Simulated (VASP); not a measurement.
Wanted: the native input for a VASP 6.6.1 run.

| Item | Value |
| --- | --- |
| Task | single point |
| Functional | PBE |
| Potentials or basis | VASP PAW PBE potentials, release 64 (Cr_pv, O) |
| Cutoff | 600 eV |
| k mesh | 13 × 13 × 13 |
| Occupations | fermi-dirac, width 0.0612256 eV |
| Spin | no spin polarisation |
| Dipole correction | no |
| Further INCAR settings | ALGO = Normal; EDIFF = 1e-06; NBANDS = 22 |

The structure of Cr2O (antifluorite type) lies in POSCAR:

```
Cr2O
1.0
    0.0000000000      2.4447432379      2.4447432379
    2.4447432379      0.0000000000      2.4447432379
    2.4447432379      2.4447432379      0.0000000000
Cr O
2 1
Direct
    0.2500000000      0.2500000000      0.2500000000
    0.7500000000      0.7500000000      0.7500000000
    0.0000000000      0.0000000000      0.0000000000
```

One way to write it, as run:

INCAR

```
SYSTEM = Cr2O
ALGO = Normal
EDIFF = 1E-6
ENCUT = 600
GGA = PE
GGA_COMPAT = .False.
ISIF = 2
ISMEAR = -1
LASPH = .True.
LCHARG = .True.
LELF = .True.
LREAL = .False.
LVHAR = .True.
LWAVE = .False.
NBANDS = 22
NELM = 120
PREC = Accurate
SIGMA = 0.06122561905347299
```

KPOINTS

```
k-points
0
Gamma
  13 13 13
  0 0 0
```

Potentials or basis: VASP PAW PBE potentials, release 64 (Cr_pv, O).

Launch:

```console
$ cat potpaw_PBE.64/Cr_pv/POTCAR potpaw_PBE.64/O/POTCAR > POTCAR
$ mpirun -np 1 vasp_std > vasp.out
```

Results of the run:

The pressure is 9.4 GPa and the band gap on the k mesh is zero (bands 15 and 16 overlap by 1.10 eV).

Caveat: the cell stands under pressure; the run has no spin polarisation.

It took 42 s on 1 thread of AMD EPYC 9R45 96-Core Processor (Zen 5) (shared host), peak memory 0.17 GiB.
